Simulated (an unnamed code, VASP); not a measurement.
Two plane-wave programs on TiH4

```xyz
5
Lattice="2.9683 0.0000 0.0000 -1.4420 2.5965 0.0000 -0.0598 -0.0470 5.5045" Properties=species:S:1:pos:R:3 pbc="T T T"
Ti   -1.4458    2.5483    2.5927
H    -1.1766    2.4054    4.5468
H     2.5345    0.1962    4.4983
H     0.0309    1.6782    3.2080
H     1.4884    0.8204    1.6676
```

Change from the starting cell: the structure that the rattled cell fell into.

Alike in both runs: task single point; functional PBE; k mesh 6 × 6 × 4; occupations gaussian, width 0.1 eV; collinear spin.

|  | VASP | unnamed code |
| --- | --- | --- |
| version | VASP 6.6.1 | unnamed code |
| potentials or method | VASP PAW PBE potentials, release 64 (Ti_sv, H) | scalar-relativistic, plane waves, PAW |
| plane-wave cutoff (eV) | 520 | 420 |
| valence electrons in the cell | 16 | 16 |

|  | VASP | unnamed code | unnamed code less VASP |
| --- | --- | --- | --- |
| gap on the k mesh at the Fermi level (eV) | none | none | - |
| pressure (GPa) | -0.1 | 0.0 | +0.11 |
| traceless stress, the component that is largest in VASP (GPa) | -0.18 | -0.19 | -0.010 |
| rms of the force components (eV/Å) | 0.005 | 0.006 | +0.0011 |
| net moment per atom (μB) | 0.00 | 0.00 | 0.000 |

Atom by atom the forces differ by 0.003 eV/Å (rms over components). A gap of «none» marks a metal or a gap that the smearing closes. The unnamed code's warnings: seeded moment not kept.

The k mesh is coarse, so the values compare programs but aren't converged.

Cost of the runs:

|  | VASP | unnamed code |
| --- | --- | --- |
| wall time | not given | 16 s |
| run on | 1 core | 1 thread |
| processor | Intel Xeon 8259CL | Arm Neoverse V2 |
| launch command | `mpirun -np 1 vasp_std > vasp.out` | `dft run input.yaml --threads 1 --pin off --max-ram 2048MiB --backend cpu --events-out ev --progress --plain --runs-dir out` |

Each time is that of a single run on a shared host, so it is rough. A run may also have computed things that aren't shown. The unnamed code was a development build.
